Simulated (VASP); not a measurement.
# GaP (a cell with a defect) in VASP: single point with PBEsol

Aim: the single point of GaP (a cell with a defect) with PBEsol.

Everything below comes from runs of VASP 6.6.1. Logs are shortened: lines on timing, memory, paths and dates and some standing lists are left out, and cuts for length are marked.

### Step 1. The cell of the first run

The cell holds a defect, 64 atoms: a = 10.877 Å, b = 10.877 Å, c = 10.877 Å, α = 90.00°, β = 90.00°, γ = 90.00°.

### Step 2. Single point, PBEsol

INCAR reads:

```
PREC     = Accurate       # precision mode
ENCUT    = 400            # plane-wave cutoff, eV
EDIFF    = 1E-6           # SCF threshold, eV
ISMEAR   = -1             # smearing method
SIGMA    = 0.05           # smearing width, eV
LREAL    = Auto         
LASPH    = True           # aspherical terms in the spheres
NELM     = 120            # most SCF steps
ALGO     = Normal         # electronic algorithm
ISIF     = 2              # what is computed and relaxed
LWAVE    = False          # write WAVECAR
LCHARG   = False          # write CHGCAR
GGA      = PS             # functional
ISYM     = 0            
NBANDS   = 326            # bands
GGA_COMPAT= False
```

KPOINTS reads:

```
Automatic mesh
0
Gamma
  1 1 1
  0.25 0.25 0.25
```

POSCAR reads:

```
GaP
1.0
   10.8769760000      0.0000000000      0.0000000000
    0.0000000000     10.8769760000      0.0000000000
    0.0000000000      0.0000000000     10.8769760000
Ga P
32 32
Direct
    0.9995120000      0.9998220000      0.9994370000
    0.0010100000      0.0013280000      0.5005700000
    0.0010060000      0.5010090000      0.0008980000
    0.9995810000      0.5004610000      0.5000780000
    0.5006790000      0.0013040000      0.0009350000
    0.5001590000      0.9998960000      0.5000490000
    0.5001590000      0.5004950000      0.9994630000
    0.6260550000      0.6263920000      0.6259200000
    0.2494840000      0.2498260000      0.9987560000
    0.2500190000      0.2503410000      0.4966120000
    0.2486060000      0.7503740000      0.0012990000
    0.2522140000      0.7502710000      0.5040730000
    0.7500420000      0.2489410000      0.0013200000
    0.7499260000      0.2525250000      0.5040220000
    0.7502140000      0.7505280000      0.9979930000
    0.7495780000      0.7498910000      0.4957810000
    0.2494990000      0.9991550000      0.2493830000
    0.2485990000      0.0017600000      0.7499770000
    0.2500310000      0.4970530000      0.2499390000
    0.2522150000      0.5044640000      0.7498500000
    0.7500610000      0.0017200000      0.2484810000
    0.7502170000      0.9984420000      0.7501380000
    0.7499560000      0.5044750000      0.2521280000
    0.7495400000      0.4961710000      0.7494120000
    0.9988300000      0.2498190000      0.2493810000
    0.0014050000      0.2488970000      0.7499850000
    0.0014230000      0.7503550000      0.2485140000
    0.9980960000      0.7505530000      0.7501210000
    0.4967300000      0.2503620000      0.2499260000
    0.5041250000      0.2525140000      0.7498510000
    0.5041400000      0.7502330000      0.2521600000
    0.4958990000      0.7499020000      0.7494300000
    0.5032190000      0.5035170000      0.5031580000
    0.1244740000      0.1247960000      0.1243830000
    0.1270280000      0.1273600000      0.6244250000
    0.1270460000      0.6248450000      0.1269280000
    0.1243390000      0.6255070000      0.6251060000
    0.6245160000      0.1273620000      0.1269420000
    0.6251790000      0.1246640000      0.6250820000
    0.6251860000      0.6255070000      0.1242570000
    0.3744590000      0.3748070000      0.1234900000
    0.3793280000      0.3796490000      0.6166560000
    0.3752610000      0.8734750000      0.1262940000
    0.3734590000      0.8787990000      0.6267510000
    0.8731850000      0.3756050000      0.1262710000
    0.8784570000      0.3737470000      0.6267360000
    0.8748200000      0.8750920000      0.1244940000
    0.8751030000      0.8754310000      0.6227860000
    0.3744580000      0.1239100000      0.3743390000
    0.3752540000      0.1266880000      0.8731390000
    0.3793520000      0.6170460000      0.3793040000
    0.3734920000      0.6271830000      0.8783200000
    0.8731920000      0.1266840000      0.3751370000
    0.8748070000      0.1249030000      0.8747530000
    0.8784620000      0.6271590000      0.3733990000
    0.8750840000      0.6231850000      0.8749720000
    0.1235810000      0.3747800000      0.3743470000
    0.1263700000      0.3755830000      0.8730950000
    0.1263780000      0.8735060000      0.3751540000
    0.1245840000      0.8751350000      0.8747200000
    0.6167380000      0.3797000000      0.3792550000
    0.6268260000      0.3737940000      0.8783390000
    0.6268530000      0.8787570000      0.3733740000
    0.6228830000      0.8754110000      0.8749990000
```

Potentials or basis: VASP PAW PBE potentials, release 64 (Ga_d, P).

Run with:

```sh
cat potpaw_PBE.64/Ga_d/POTCAR potpaw_PBE.64/P/POTCAR > POTCAR
mpirun -np 1 vasp_std > vasp.out
```

OUTCAR:

```text
PREC = Accurate
   ENCUT = 400
   EDIFF = 1E-6
   ISMEAR = -1
   LREAL = Auto
   LASPH = True
   NELM = 120
   ISIF = 2
   GGA = PS
   ISYM = 0

 ion  position               nearest neighbor table
   1  1.000  1.000  0.999-  54 2.35  60 2.35  47 2.35  34 2.35
   2  0.001  0.001  0.501-  48 2.35  35 2.36  59 2.38  53 2.38
   3  0.001  0.501  0.001-  56 2.35  36 2.36  58 2.38  45 2.38
   4  1.000  0.500  0.500-  46 2.35  55 2.35  37 2.35  57 2.36
   5  0.501  0.001  0.001-  64 2.35  38 2.36  50 2.38  43 2.38
   6  0.500  1.000  0.500-  44 2.35  63 2.35  39 2.35  49 2.36
[... 56 lines left out ...]
  63  0.627  0.879  0.373-  21 2.33  31 2.34  16 2.35   6 2.35
  64  0.623  0.875  0.875-   5 2.35  15 2.36  22 2.36  32 2.37

IMPORTANT INFORMATION: All symmetrisations will be switched off!
NOSYMM: (Re-)initialisation of all symmetry stuff for point group C_1.

----------------------------------------------------------------------------------------

                                     Primitive cell

  volume of cell :    1286.8399

  direct lattice vectors                    reciprocal lattice vectors
    10.876976000  0.000000000  0.000000000     0.091937318  0.000000000  0.000000000
     0.000000000 10.876976000  0.000000000     0.000000000  0.091937318  0.000000000
     0.000000000  0.000000000 10.876976000     0.000000000  0.000000000  0.091937318

  length of vectors
    10.876976000 10.876976000 10.876976000     0.091937318  0.091937318  0.091937318

  position of ions in fractional coordinates (direct lattice)
     0.999512000  0.999822000  0.999437000
     0.001010000  0.001328000  0.500570000
     0.001006000  0.501009000  0.000898000
     0.999581000  0.500461000  0.500078000
     0.500679000  0.001304000  0.000935000
     0.500159000  0.999896000  0.500049000
[... 56 lines left out ...]
     0.626853000  0.878757000  0.373374000
     0.622883000  0.875411000  0.874999000

  ion indices of the primitive-cell ions
   primitive index   ion index
                 1           1
                 2           2
                 3           3
                 4           4
                 5           5
                 6           6
[... 56 lines left out ...]
                63          63
                64          64

----------------------------------------------------------------------------------------

 KPOINTS: Automatic mesh

Automatic generation of k-mesh.
 Grid dimensions read from file:
 generate k-points for:    1    1    1

 Generating k-lattice:

  Cartesian coordinates                     Fractional coordinates (reciprocal lattice)
     0.091937318  0.000000000  0.000000000     1.000000000  0.000000000  0.000000000
     0.000000000  0.091937318  0.000000000     0.000000000  1.000000000  0.000000000
     0.000000000  0.000000000  0.091937318     0.000000000  0.000000000  1.000000000

  Length of vectors
     0.091937318  0.091937318  0.091937318

  Shift w.r.t. Gamma in fractional coordinates (k-lattice)
     0.250000000  0.250000000  0.250000000

 Subroutine IBZKPT returns following result:
 ===========================================

 Found      4 irreducible k-points:

 Following reciprocal coordinates:
            Coordinates               Weight
  0.250000  0.250000  0.250000      2.000000
 -0.250000  0.250000  0.250000      2.000000
 -0.250000 -0.250000  0.250000      2.000000
  0.250000 -0.250000  0.250000      2.000000
   k-points           NKPTS =      4   k-points in BZ     NKDIM =      4   number of bands    NBANDS=    326
   number of dos      NEDOS =    301   number of ions     NIONS =     64
   total plane-waves  NPLWV = 373248
   dimension x,y,z NGX =    72 NGY =   72 NGZ =   72
   dimension x,y,z NGXF=   144 NGYF=  144 NGZF=  144
   ions per type =              32  32
   NGX,Y,Z   is equivalent  to a cutoff of  11.00, 11.00, 11.00 a.u.
   NGXF,Y,Z  is equivalent  to a cutoff of  22.01, 22.01, 22.01 a.u.
 SYSTEM =  unknown system
   PREC   = accura    normal or accurate (medium, high low for compatibility)
   ISTART =      0    job   : 0-new  1-cont  2-samecut
   ICHARG =      2    charge: 1-file 2-atom 10-const
   ISPIN  =      1    spin polarized calculation?
   LNONCOLLINEAR =      F non collinear calculations
   LSORBIT =      F    spin-orbit coupling
   LASPH  =      T    aspherical Exc in radial PAW
   ENCUT  =  400.0 eV  29.40 Ry    5.42 a.u.  17.74 17.74 17.74*2*pi/ulx,y,z
   NELM   =    120;   NELMIN=  2; NELMDL= -5     # of ELM steps
   EDIFF  = 0.1E-05   stopping-criterion for ELM
   LREAL  =      T    real-space projection
   EDIFFG = 0.1E-04   stopping-criterion for IOM
   NSW    =      0    number of steps for IOM
   IBRION =     -1    ionic relax: 0-MD 1-quasi-New 2-CG
   NFREE  =      0    steps in history (QN), initial steepest desc. (CG)
   ISIF   =      2    stress and relaxation
   ISYM   =      0    0-nonsym 1-usesym 2-fastsym
   POTIM  = 0.5000    time-step for ionic-motion
   TEBEG  =    0.0;   TEEND  =   0.0 temperature during run
   PSTRESS=    0.0 pullay stress
   NELECT =     576.0000    total number of electrons
   NUPDOWN=      -1.0000    fix difference up-down
   EMIN   =  10.00;   EMAX   =-10.00  energy-range for DOS
   EFERMI =   0.00;   METHOD = LEGACY
   ISMEAR =    -1;   SIGMA  =   0.05  broadening in eV -4-tet -1-fermi 0-gaus
   EFERMI_NEDOS =   21; number of points for ismear=-14 and -15
   IALGO  =     38    algorithm
   IMIX   =      4    mixing-type and parameters
     AMIX     =   0.40;   BMIX     =  1.00
     AMIX_MAG =   1.60;   BMIX_MAG =  1.00
  volume/ion in A,a.u.               =      20.11       135.69
  Fermi-wavevector in a.u.,A,eV,Ry     =   1.252297  2.366499 21.337321  1.568249
  Thomas-Fermi vector in A             =   2.386204
   LORBIT       =      0    0 simple, 1 ext, 2 COOP (PROOUT), +10 PAW based schemes
   GGA     = PS    functional components
   LHFCALC =     F    Hartree Fock is set to
   AEXX    =    0.0000 exact exchange contribution
   IVDW    =     0    specifies the selected vdW correction
   LEPSILON=     F    determine dielectric tensor
   LRPA    =     F    only Hartree local field effects (RPA)
 non-spin polarized calculation
  energy-cutoff  :      400.00
  volume of cell :     1286.84
 maximum number of plane-waves:     23336
 NGX is ok and might be reduce to    70
   NGX = 35   NGY = 35   NGZ = 35

 number of electron     575.9999596 magnetization

 Free energy of the ion-electron system (eV)
  ---------------------------------------------------
  ext. energy  EPLUGINS =         0.00000000
  ---------------------------------------------------
  free energy    TOTEN  =      -314.75710556 eV

  energy without entropy =     -314.75692197  energy(sigma->0) =     -314.75701376

 E-fermi :   5.3887     XC(G=0): -10.0555

 val. band max:        4.9151733739   @ k =  -0.2500   0.2500   0.2500
 cond. band min:       5.8068077842   @ k =   0.2500   0.2500   0.2500
 fundamental gap:      0.8916344103
 Fermi energy:         5.3886800844

 k-point     1 :       0.2500    0.2500    0.2500
  band No.  band energies     occupation
      1     -10.1325      2.00000
      2     -10.1051      2.00000
      3     -10.1049      2.00000
      4     -10.0936      2.00000
      5     -10.0928      2.00000
      6     -10.0927      2.00000
[... 292 lines left out ...]
    299       7.0820      0.00000
    300       7.1891      0.00000

 k-point     2 :      -0.2500    0.2500    0.2500
  band No.  band energies     occupation
      1     -10.1326      2.00000
      2     -10.1050      2.00000
      3     -10.1050      2.00000
      4     -10.0947      2.00000
      5     -10.0926      2.00000
      6     -10.0915      2.00000
[... 292 lines left out ...]
    299       7.1047      0.00000
    300       7.1704      0.00000

 k-point     3 :      -0.2500   -0.2500    0.2500
  band No.  band energies     occupation
      1     -10.1326      2.00000
      2     -10.1051      2.00000
      3     -10.1049      2.00000
      4     -10.0946      2.00000
      5     -10.0927      2.00000
      6     -10.0914      2.00000
[... 292 lines left out ...]
    299       7.1047      0.00000
    300       7.1704      0.00000

 k-point     4 :       0.2500   -0.2500    0.2500
  band No.  band energies     occupation
      1     -10.1326      2.00000
      2     -10.1051      2.00000
      3     -10.1049      2.00000
      4     -10.0946      2.00000
      5     -10.0927      2.00000
      6     -10.0914      2.00000
[... 292 lines left out ...]
    299       7.1048      0.00000
    300       7.1703      0.00000
 [bands above 300 left out]

------------------------ aborting loop because EDIFF is reached ----------------------------------------

  FORCE on cell =-STRESS in cart. coord.  units (eV):
  Direction    XX          YY          ZZ          XY          YZ          ZX
  --------------------------------------------------------------------------------------
  -------------------------------------------------------------------------------------
  Total       -1.3102920     -1.3098253     -1.3095722      0.1563426      0.1557386      0.1544987
  in kB       -1.6313764     -1.6307952     -1.6304802      0.1946541      0.1939020      0.1923583
  external PRESSURE =      -1.6308839 kB  Pullay stress =       0.0000000 kB

 VOLUME and BASIS-vectors are now :
 -----------------------------------------------------------------------------
  energy-cutoff  :      400.00
  volume of cell :     1286.84
      direct lattice vectors                 reciprocal lattice vectors
    10.876976000  0.000000000  0.000000000     0.091937318  0.000000000  0.000000000
     0.000000000 10.876976000  0.000000000     0.000000000  0.091937318  0.000000000
     0.000000000  0.000000000 10.876976000     0.000000000  0.000000000  0.091937318

 POSITION                                       TOTAL-FORCE (eV/Angst)
 -----------------------------------------------------------------------------------
     10.87167     10.87504     10.87085        -0.019982     -0.020072     -0.020062
      0.01099      0.01444      5.44469        -0.016667     -0.016701      0.044925
      0.01094      5.44946      0.00977        -0.016584      0.046336     -0.016490
     10.87242      5.44350      5.43934        -0.032047     -0.010781     -0.012071
      5.44587      0.01418      0.01017         0.045095     -0.016696     -0.016883
      5.44022     10.87584      5.43902        -0.012143     -0.031440     -0.012494
[... 56 lines left out ...]
      6.81827      9.55822      4.06118         0.021090     -0.003340     -0.002733
      6.77508      9.52182      9.51734        -0.006693      0.035746      0.034517
 -----------------------------------------------------------------------------------
    total drift:                               -0.010525     -0.003170     -0.015298

  FREE ENERGIE OF THE ION-ELECTRON SYSTEM (eV)
  ---------------------------------------------------
  free  energy   TOTEN  =      -314.7571055575 eV

  energy  without entropy=     -314.7569219673  energy(sigma->0) =     -314.75701376
```

Wall time 1.5 h (1 thread of Intel Xeon 8259CL, shared host); peak memory 1.2 GiB.

What came out:

```
Free energy            : -314.7571 eV
Pressure               : -0.2 GPa
Largest force          : 0.380 eV/Å
Band gap on the k mesh : 0.89 eV
```

Forces in eV/Å, atoms in the order of the input:
```
Ga  -0.020 -0.020 -0.020
Ga  -0.017 -0.017  0.045
Ga  -0.017  0.046 -0.016
Ga  -0.032 -0.011 -0.012
Ga   0.045 -0.017 -0.017
Ga  -0.012 -0.031 -0.012
Ga  -0.012 -0.011 -0.032
Ga   0.081  0.079  0.082
Ga  -0.009 -0.008 -0.004
Ga  -0.026 -0.026 -0.058
Ga  -0.012 -0.045 -0.016
Ga  -0.026  0.013  0.028
Ga  -0.044 -0.013 -0.015
Ga   0.014 -0.025  0.028
Ga   0.003  0.001 -0.024
Ga  -0.047 -0.047  0.037
Ga  -0.010 -0.005 -0.009
Ga  -0.013 -0.016 -0.044
Ga  -0.026 -0.057 -0.025
Ga  -0.025  0.028  0.014
Ga  -0.044 -0.016 -0.012
Ga   0.003 -0.026  0.001
Ga   0.013  0.029 -0.026
Ga  -0.046  0.039 -0.046
Ga  -0.005 -0.009 -0.010
Ga  -0.015 -0.012 -0.045
Ga  -0.016 -0.044 -0.013
Ga  -0.024  0.001  0.003
Ga  -0.059 -0.025 -0.026
Ga   0.028 -0.025  0.014
Ga   0.028  0.013 -0.026
Ga   0.037 -0.047 -0.047
P   -0.220 -0.218 -0.220
P    0.017  0.017  0.017
P   -0.004 -0.005  0.048
P   -0.005  0.047 -0.004
P    0.026  0.004  0.003
P    0.049 -0.005 -0.005
P    0.004  0.025  0.005
P    0.004  0.004  0.026
P    0.026  0.024  0.021
P    0.057  0.056  0.036
P   -0.009  0.019  0.028
P   -0.001 -0.005  0.021
P    0.018 -0.012  0.029
P   -0.006 -0.001  0.021
P    0.017  0.020  0.016
P    0.033  0.035 -0.006
P    0.026  0.021  0.027
P   -0.010  0.028  0.016
P    0.055  0.036  0.054
P   -0.003  0.021 -0.004
P    0.017  0.029 -0.009
P    0.017  0.018  0.016
P   -0.004  0.021 -0.003
P    0.034 -0.008  0.034
P    0.021  0.025  0.026
P    0.028 -0.011  0.018
P    0.029  0.018 -0.009
P    0.017  0.019  0.017
P    0.036  0.053  0.056
P    0.022 -0.002 -0.005
P    0.021 -0.003 -0.003
P   -0.007  0.036  0.035
```

Caveat: the PAW data sets were made with another functional, which shifts forces and pressure a little.
